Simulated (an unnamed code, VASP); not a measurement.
Two plane-wave programs on SiO2

INCAR

```
ALGO     = Normal         # electronic algorithm
EDIFF    = 1E-7           # SCF threshold, eV
ENCUT    = 520            # plane-wave cutoff, eV
GGA      = CA             # functional
ISIF     = 2              # what is computed and relaxed
ISMEAR   = 0              # smearing method
LASPH    = T              # aspherical terms in the spheres
LCHARG   = F              # write CHGCAR
LREAL    = F              # projectors in reciprocal space
LWAVE    = F              # write WAVECAR
NBANDS   = 25             # bands
NELM     = 60             # most SCF steps
PREC     = Accurate       # precision mode
SIGMA    = 0.05           # smearing width, eV
```

File KPOINTS:

```
k-points
0
Gamma
  6 6 8
```

File POSCAR:

```
SiO2
1.0
    4.2798000000      0.0000000000      0.0000000000
    0.0000000000      4.2798000000      0.0000000000
    0.0000000000      0.0000000000      2.5336000000
Si O
2 4
Direct
    0.5000000000      0.5000000000      0.5000000000
    0.0000000000      0.0000000000      0.0000000000
    0.6944252994      0.6944252994      0.0000000000
    0.1944252994      0.8055747006      0.5000000000
    0.3055747006      0.3055747006      0.0000000000
    0.8055747006      0.1944252994      0.5000000000
```

Input for the unnamed code:

```yaml
crystal:
  lattice:
    - [4.2798, 0.0, 0.0]
    - [0.0, 4.2798, 0.0]
    - [0.0, 0.0, 2.5336]
  atoms:
    - { symbol: Si, position: [0.5, 0.5, 0.5] }
    - { symbol: Si, position: [0.0, 0.0, 0.0] }
    - { symbol: O, position: [0.6944252994, 0.6944252994, 0.0] }
    - { symbol: O, position: [0.1944252994, 0.8055747006, 0.5] }
    - { symbol: O, position: [0.3055747006, 0.3055747006, 0.0] }
    - { symbol: O, position: [0.8055747006, 0.1944252994, 0.5] }
basis:
  ecutwfc: 520.0
kpoints:
  mp_grid: { grid: [6, 6, 8] }
hamiltonian:
  xc: lda
  pseudopotentials: { kind: paw, paw: { folder: soft_1 } }
scf:
  occupations: { method: gaussian, width: 0.05 }
output:
  forces: true
  stress: true
  eigenvalues: true
```

Alike in both runs: task single point; functional LDA; k mesh 6 × 6 × 8; occupations gaussian, width 0.05 eV; no spin polarisation.

```csv
,VASP,unnamed code
version,VASP 6.6.1,unnamed code
potentials or method,"VASP PAW LDA potentials, release 64 (Si, O), cutoff 520 eV","scalar-relativistic, plane waves, PAW"
valence electrons in the cell,32,32
```

|  | VASP | unnamed code | unnamed code less VASP |
| --- | --- | --- | --- |
| gap on the k mesh at the Fermi level (eV) | 5.81 | 5.81 | +0.008 |
| least direct gap on the mesh (eV) | 5.81 | 5.81 | +0.008 |
| pressure (GPa) | 2.7 | 1.5 | -1.16 |
| traceless stress, the component that is largest in VASP (GPa) | 27.79 | 26.83 | -0.958 |
| rms of the force components (eV/Å) | 0.234 | 0.266 | +0.0319 |

LDA's correlation is that of Perdew and Zunger in VASP and of Perdew and Wang (1992) in the unnamed code. Atom by atom the forces differ by 0.032 eV/Å (rms over components).

Run times:

- unnamed code: 3.9 s of wall time on 2 threads of an Arm Neoverse N1, started by `dft run input.yaml --threads 2 --pin off --max-ram 4096MiB --backend cpu --events-out ev --progress --plain --runs-dir out`.

Each time is that of a single run on a host shared with other jobs, which can slow it. A run may also have computed things that aren't shown. The unnamed code was a development build. These times show the scale of the cost.
